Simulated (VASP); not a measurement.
# LaPPd3 (I-43m) in VASP: relaxation of cell and atoms with PBE+D3(BJ)

Aim: the relaxation of cell and atoms of LaPPd3 with PBE+D3(BJ).

Everything below comes from runs of VASP 6.6.1. Logs are shortened: lines on timing, memory, paths and dates and some standing lists are left out, and cuts for length are marked.

### Step 1. The cell of the first run

It takes space group I-43m (No. 217, cubic). Conventional cell: a = 9.114 Å, b = 9.114 Å, c = 9.114 Å, α = 90.00°, β = 90.00°, γ = 90.00°. La (site symmetry -43m) has 4 P at 3.00 Å and 12 Pd at 3.51 Å within 3.9 Å. La (site symmetry -42m) has 12 Pd at 2.99 to 3.26 Å and 4 P at 3.74 Å within 3.9 Å. Pd (site symmetry m) has 2 P at 2.39 to 2.45 Å and 6 Pd at 2.87 to 3.05 Å and 3 La at 2.99 to 3.26 Å within 3.3 Å. P (site symmetry 3m) has 6 Pd at 2.39 to 2.45 Å and 1 La at 3.00 Å within 3.2 Å.

### Step 2. Relaxation of cell and atoms, PBE+D3(BJ)

INCAR reads:

```
PREC     = Accurate       # precision mode
ENCUT    = 600            # plane-wave cutoff, eV
EDIFF    = 1E-7           # SCF threshold, eV
ISMEAR   = 0              # smearing method
SIGMA    = 0.1            # smearing width, eV
LREAL    = Auto         
LASPH    = T              # aspherical terms in the spheres
NELM     = 80             # most SCF steps
ALGO     = Normal         # electronic algorithm
ISIF     = 3              # what is computed and relaxed
LWAVE    = F              # write WAVECAR
LCHARG   = F              # write CHGCAR
GGA      = PE             # functional
IVDW     = 12             # dispersion correction
IBRION   = 2              # ionic algorithm
NSW      = 70             # ionic steps
EDIFFG   = -0.005         # ionic threshold
LUSENCCL = F
```

KPOINTS reads:

```
regular mesh
0
Gamma
  6 6 6
```

POSCAR reads:

```
LaPPd3
1.0
   -4.5570641056      4.5570641056      4.5570641056
    4.5570641056     -4.5570641056      4.5570641056
    4.5570641056      4.5570641056     -4.5570641056
La Pd P
4 12 4
Direct
    0.0000000000      0.0000000000      0.0000000000
    0.0000000000      0.5000000000      0.5000000000
    0.5000000000      0.0000000000      0.5000000000
    0.5000000000      0.5000000000      0.0000000000
    0.3170415832      0.3170415832      0.5400895387
    0.6829584168      0.2230479555      0.0000000000
    0.7769520445      0.7769520445      0.4599104613
    0.2230479555      0.6829584168      0.0000000000
    0.5400895387      0.3170415832      0.3170415832
    1.0000000000      0.6829584168      0.2230479555
    0.4599104613      0.7769520445      0.7769520445
    0.0000000000      0.2230479555      0.6829584168
    0.3170415832      0.5400895387      0.3170415832
    0.2230479555      0.0000000000      0.6829584168
    0.7769520445      0.4599104613      0.7769520445
    0.6829584168      1.0000000000      0.2230479555
    0.6202257010      0.6202257010      0.6202257010
    0.3797742990      0.0000000000      0.0000000000
    0.0000000000      0.0000000000      0.3797742990
    0.0000000000      0.3797742990      0.0000000000
```

Potentials or basis: VASP PAW PBE potentials, release 64 (La, Pd, P).

Started as:

```bash
cat potpaw_PBE.64/La/POTCAR potpaw_PBE.64/Pd/POTCAR potpaw_PBE.64/P/POTCAR > POTCAR
mpirun -np 1 vasp_std > vasp.out
```

OUTCAR:

```text
PREC = Accurate
   ENCUT = 600
   EDIFF = 1E-7
   ISMEAR = 0
   LREAL = Auto
   LASPH = T
   NELM = 80
   ISIF = 3
   GGA = PE
   IVDW = 12
   IBRION = 2
   NSW = 70
   EDIFFG = -0.005
 IVDW          = 12

 ion  position               nearest neighbor table
   1  0.000  0.000  0.000-  17 3.00  18 3.00  19 3.00  20 3.00   8 3.51  10 3.51  12 3.51  14 3.51
                            16 3.51   9 3.51  13 3.51   5 3.51   6 3.51   7 3.51  15 3.51  11 3.51
   2  0.000  0.500  0.500-   9 2.99  10 2.99  11 2.99  12 2.99   7 3.26   8 3.26   5 3.26  13 3.26
                            14 3.26  15 3.26   6 3.26  16 3.26
   3  0.500  0.000  0.500-  13 2.99  14 2.99  15 2.99  16 2.99  11 3.26  12 3.26   5 3.26   6 3.26
                             7 3.26   9 3.26   8 3.26  10 3.26
   4  0.500  0.500  0.000-   5 2.99   6 2.99   7 2.99   8 2.99   9 3.26  10 3.26  11 3.26  13 3.26
                            15 3.26  16 3.26  14 3.26  12 3.26
   5  0.317  0.317  0.540-  19 2.39  17 2.45   9 2.87  13 2.87   4 2.99  14 3.05  15 3.05  12 3.05
                            11 3.05   3 3.26   2 3.26   1 3.51
   6  0.683  0.223  0.000-  20 2.39  18 2.45  11 2.87  16 2.87   4 2.99  10 3.05  14 3.05  15 3.05
                             9 3.05   2 3.26   3 3.26   1 3.51
   7  0.777  0.777  0.460-  17 2.39  19 2.45  12 2.87  14 2.87   4 2.99  10 3.05  16 3.05   9 3.05
                            13 3.05   3 3.26   2 3.26   1 3.51
   8  0.223  0.683  0.000-  18 2.39  20 2.45  10 2.87  15 2.87   4 2.99  16 3.05  12 3.05  11 3.05
                            13 3.05   3 3.26   2 3.26   1 3.51
   9  0.540  0.317  0.317-  18 2.39  17 2.45   5 2.87  13 2.87   2 2.99  16 3.05   7 3.05  15 3.05
                             6 3.05   3 3.26   4 3.26   1 3.51
  10  0.000  0.683  0.223-  19 2.39  20 2.45   8 2.87  15 2.87   2 2.99  14 3.05   7 3.05   6 3.05
                            13 3.05   3 3.26   4 3.26   1 3.51
  11  0.460  0.777  0.777-  17 2.39  18 2.45   6 2.87  16 2.87   2 2.99  14 3.05   5 3.05   8 3.05
                            13 3.05   3 3.26   4 3.26   1 3.51
  12  0.000  0.223  0.683-  20 2.39  19 2.45   7 2.87  14 2.87   2 2.99  15 3.05  16 3.05   8 3.05
                             5 3.05   4 3.26   3 3.26   1 3.51
  13  0.317  0.540  0.317-  20 2.39  17 2.45   5 2.87   9 2.87   3 2.99  11 3.05   7 3.05  10 3.05
                             8 3.05   2 3.26   4 3.26   1 3.51
  14  0.223  0.000  0.683-  18 2.39  19 2.45   7 2.87  12 2.87   3 2.99  11 3.05   6 3.05   5 3.05
                            10 3.05   4 3.26   2 3.26   1 3.51
  15  0.777  0.460  0.777-  17 2.39  20 2.45   8 2.87  10 2.87   3 2.99   6 3.05  12 3.05   5 3.05
                             9 3.05   2 3.26   4 3.26   1 3.51
  16  0.683  0.000  0.223-  19 2.39  18 2.45   6 2.87  11 2.87   3 2.99   7 3.05  12 3.05   8 3.05
                             9 3.05   2 3.26   4 3.26   1 3.51
  17  0.620  0.620  0.620-   7 2.39  11 2.39  15 2.39   5 2.45  13 2.45   9 2.45   1 3.00
  18  0.380  0.000  0.000-   8 2.39   9 2.39  14 2.39  11 2.45   6 2.45  16 2.45   1 3.00
  19  0.000  0.000  0.380-   5 2.39  10 2.39  16 2.39  12 2.45  14 2.45   7 2.45   1 3.00
  20  0.000  0.380  0.000-   6 2.39  12 2.39  13 2.39   8 2.45  10 2.45  15 2.45   1 3.00

  LATTYP: Found a body centered cubic cell.
 ALAT       =     9.1141282112

  Lattice vectors:

 A1 = (  -4.5570641056,   4.5570641056,   4.5570641056)
 A2 = (   4.5570641056,  -4.5570641056,   4.5570641056)
 A3 = (   4.5570641056,   4.5570641056,  -4.5570641056)

Analysis of symmetry for initial positions (statically):
=====================================================================
 Subroutine PRICEL returns:
[... 187 lines left out ...]
   NGX = 31   NGY = 31   NGZ = 31

--------------------------------------- Ionic step        1  -------------------------------------------

 number of electron     183.9999993 magnetization

 Free energy of the ion-electron system (eV)
  ---------------------------------------------------
  ext. energy  EPLUGINS =         0.00000000
  ---------------------------------------------------
  free energy    TOTEN  =      -122.49436028 eV

  energy without entropy =     -122.47893919  energy(sigma->0) =     -122.48664973

------------------------ aborting loop because EDIFF is reached ----------------------------------------

 Edisp (eV)  -10.79667

 E8    (eV) :    -4.9973
[... 49 lines left out ...]
--------------------------------------- Ionic step        2  -------------------------------------------

 number of electron     184.0000011 magnetization

 E-fermi :  10.3489     XC(G=0): -11.9729

 val. band max:       10.3166474446   @ k =   0.3333   0.0000   0.0000
 cond. band min:      10.3937893193   @ k =   0.0000   0.0000   0.0000
 fundamental gap:      0.0771418747
 Fermi energy:        10.3488853078

 k-point     1 :       0.0000    0.0000    0.0000
  band No.  band energies     occupation
      1     -21.9970      2.00000
      2     -21.9276      2.00000
      3     -21.9126      2.00000
      4     -21.9126      2.00000
      5      -6.0015      2.00000
      6      -6.0015      2.00000
[... 1701 lines left out ...]
    103      12.5929      0.00000
    104      12.5929      0.00000
 [bands above 104 left out]

------------------------ aborting loop because EDIFF is reached ----------------------------------------

 Edisp (eV)  -11.76298

 E8    (eV) :    -5.4451
[... 101 lines left out ...]
  FREE ENERGIE OF THE ION-ELECTRON SYSTEM (eV)
  ---------------------------------------------------
  free  energy   TOTEN  =      -133.5198718098 eV

  energy  without entropy=     -133.5045294259  energy(sigma->0) =     -133.51220062

[... ionic steps 4 to 15 ...]

--------------------------------------- Ionic step       16  -------------------------------------------

 number of electron     183.9999999 magnetization

------------------------ aborting loop because EDIFF is reached ----------------------------------------
[... 111 lines left out ...]
--------------------------------------- Ionic step       18  -------------------------------------------

 number of electron     183.9999999 magnetization

 Free energy of the ion-electron system (eV)
  ---------------------------------------------------
  ext. energy  EPLUGINS =         0.00000000
  ---------------------------------------------------
  free energy    TOTEN  =      -122.26378195 eV

  energy without entropy =     -122.24918990  energy(sigma->0) =     -122.25648593

 E-fermi :   9.7095     XC(G=0): -11.7476

 val. band max:        9.6767160996   @ k =   0.1667   0.0000   0.0000
 cond. band min:       9.7767713065   @ k =   0.0000   0.0000   0.0000
 fundamental gap:      0.1000552069
 Fermi energy:         9.7094909056

 k-point     1 :       0.0000    0.0000    0.0000
  band No.  band energies     occupation
      1     -22.6899      2.00000
      2     -22.6283      2.00000
      3     -22.6162      2.00000
      4     -22.6162      2.00000
      5      -6.6397      2.00000
      6      -6.6397      2.00000
[... 1701 lines left out ...]
    103      11.8986      0.00000
    104      11.8986      0.00000
 [bands above 104 left out]

------------------------ aborting loop because EDIFF is reached ----------------------------------------

 Edisp (eV)  -11.26972

 E8    (eV) :    -5.2163
[... 43 lines left out ...]
  FREE ENERGIE OF THE ION-ELECTRON SYSTEM (eV)
  ---------------------------------------------------
  free  energy   TOTEN  =      -133.5335011599 eV

  energy  without entropy=     -133.5189091128  energy(sigma->0) =     -133.52620514

 reached required accuracy - stopping structural energy minimisation
```

OSZICAR:

```text
N       E                     dE             d eps       ncg     rms          rms(c)
DAV:   1     0.234438634825E+04    0.23444E+04   -0.76243E+04  3940   0.259E+03
DAV:   2     0.573436149944E+03   -0.17710E+04   -0.16525E+04  3824   0.649E+02
[... 211 lines left out ...]
DAV:   4    -0.122263777542E+03   -0.21323E-05   -0.11479E-04  6152   0.469E-02    0.933E-03
DAV:   5    -0.122263777516E+03    0.25539E-07   -0.14287E-05  6568   0.223E-02    0.695E-03
DAV:   6    -0.122263781191E+03   -0.36751E-05   -0.17059E-06  5840   0.524E-03    0.176E-03
DAV:   7    -0.122263781565E+03   -0.37343E-06   -0.14605E-07  2784   0.239E-03    0.913E-04
DAV:   8    -0.122263781998E+03   -0.43356E-06   -0.12255E-07  2432   0.208E-03    0.352E-04
DAV:   9    -0.122263781950E+03    0.47972E-07   -0.41524E-08  2424   0.207E-03
  18 F= -.13353350E+03 E0= -.13352621E+03  d E =-.146990E-04
```

CONTCAR:

```text
LaPPd3
    1.000000000000000
    -4.4941243694240036    4.4941243694240036    4.4941243694240036
     4.4941243694240036   -4.4941243694240036    4.4941243694240036
     4.4941243694240036    4.4941243694240036   -4.4941243694240036
  La              Pd              P
     4    12     4
Direct
     0.0000000000000000    0.0000000000000000    1.0000000000000000
     0.0000000000000000    0.5000000000000000    0.5000000000000000
     0.5000000000000000    0.0000000000000000    0.5000000000000000
     0.5000000000000000    0.5000000000000000    1.0000000000000000
     0.3182470668215204    0.3182470668215204    0.5413149851821485
     0.6817529331784796    0.2230679183606281    0.0000000000000000
[... 12 lines left out ...]
     0.0000000000000000    0.0000000000000000    0.3755799276659959
     0.0000000000000000    0.3755799276659959    0.0000000000000000

  0.00000000E+00  0.00000000E+00  0.00000000E+00
  0.00000000E+00  0.00000000E+00  0.00000000E+00
  0.00000000E+00  0.00000000E+00  0.00000000E+00
  0.00000000E+00  0.00000000E+00  0.00000000E+00
  0.00000000E+00  0.00000000E+00  0.00000000E+00
  0.00000000E+00  0.00000000E+00  0.00000000E+00
[... 12 lines left out ...]
  0.00000000E+00  0.00000000E+00  0.00000000E+00
  0.00000000E+00  0.00000000E+00  0.00000000E+00
```

Run time: 84 min. Hardware: 1 × NVIDIA H100 80GB with 1 thread of AMD EPYC 7R13 (Zen 3), shared host; peak memory 1.9 GiB.

What came out:

| Quantity | Value |
| --- | --- |
| Free energy | -133.5335 eV |
| Relaxed volume | 18.15 Å³/atom |
| Relaxed cell | a = 7.784 Å, b = 7.784 Å, c = 7.784 Å, α = 109.47°, β = 109.47°, γ = 109.47° |
| Space group after relaxing (to 0.1 Å) | I-43m (No. 217) |
| Energy gained by relaxing | 12.1 meV/atom |
| Ionic steps | 18 |
| Pressure after relaxing | 0.0 GPa |
| Largest force after relaxing | 0.003 eV/Å |
| Band gap on the k mesh | 0.03 eV (least direct gap 0.04 eV) |
| Dispersion energy per atom | -0.563 eV |

Forces on the atoms (eV/Å):
```
La   0.000  0.000  0.000
La   0.000  0.000  0.000
La   0.000  0.000  0.000
La   0.000  0.000  0.000
Pd   0.001  0.001  0.002
Pd   0.001 -0.001 -0.002
Pd  -0.001 -0.001  0.002
Pd  -0.001  0.001 -0.002
Pd   0.002  0.001  0.001
Pd  -0.002  0.001 -0.001
Pd   0.002 -0.001 -0.001
Pd  -0.002 -0.001  0.001
Pd   0.001  0.002  0.001
Pd  -0.001 -0.002  0.001
Pd  -0.001  0.002 -0.001
Pd   0.001 -0.002 -0.001
P   -0.002 -0.002 -0.002
P   -0.002  0.002  0.002
P    0.002  0.002 -0.002
P    0.002 -0.002  0.002
```

The path:
```tsv
step	energy change (eV)	largest force (eV/Å)	pressure (GPa)	volume (Å³)
1	0.0000	0.0184	-4.82	378.54
2	0.0801	0.4768	6.60	348.20
3	-0.2288	0.2108	-0.04	364.02
4	-0.2288	0.2151	0.07	363.73
5	-0.2353	0.1222	0.07	363.47
6	-0.2375	0.0583	0.07	363.23
7	-0.2396	0.0425	-0.11	363.63
8	-0.2404	0.0317	-0.25	363.95
9	-0.2416	0.0214	-0.06	363.40
10	-0.2419	0.0183	0.06	363.09
11	-0.2419	0.0181	0.09	363.00
12	-0.2422	0.0156	0.06	363.05
13	-0.2423	0.0147	0.03	363.10
14	-0.2424	0.0146	0.02	363.12
15	-0.2424	0.0145	0.01	363.13
16	-0.2424	0.0080	-0.01	363.19
17	-0.2425	0.0055	-0.04	363.24
18	-0.2425	0.0031	0.02	363.07
```

Final structure:
```
La Pd P
1.0
    -4.49412    4.49412    4.49412
     4.49412   -4.49412    4.49412
     4.49412    4.49412   -4.49412
La Pd P
4 12 4
Cartesian
  4.4941 4.4941 -4.4941
  4.4941 0.0000 0.0000
  0.0000 4.4941 0.0000
  4.4941 4.4941 0.0000
  2.4327 2.4327 0.4277
  -2.0614 2.0614 4.0664
  2.0614 2.0614 4.9219
  2.0614 -2.0614 4.0664
  0.4277 2.4327 2.4327
  4.0664 -2.0614 2.0614
  4.9219 2.0614 2.0614
  4.0664 2.0614 -2.0614
  2.4327 0.4277 2.4327
  2.0614 4.0664 -2.0614
  2.0614 4.9219 2.0614
  -2.0614 4.0664 2.0614
  2.8062 2.8062 2.8062
  -1.6879 1.6879 1.6879
  1.6879 1.6879 -1.6879
  1.6879 -1.6879 1.6879
```

Levels at points of the mesh, in eV from the valence-band top:
```tsv
k point	band 88	band 89	band 90	band 91	band 92	band 93	band 94	band 95	band 96	band 97
(0.00, 0.00, 0.00)	-0.92	-0.92	-0.35	-0.35	-0.35	0.13	0.13	1.14	1.64	1.64
(0.50, 0.00, 0.00)	-0.70	-0.27	-0.19	-0.19	-0.09	0.74	0.95	1.05	1.28	1.39
(0.50, 0.50, 0.50)	-0.78	-0.78	-0.27	-0.27	-0.27	1.22	1.22	1.22	1.45	1.45
```

Caveat: spin-orbit coupling is left out, which moves the levels of the heavy elements. A k mesh can miss the band edges.

The gap in the log of VASP goes by the Fermi energy; the results here count the filled bands.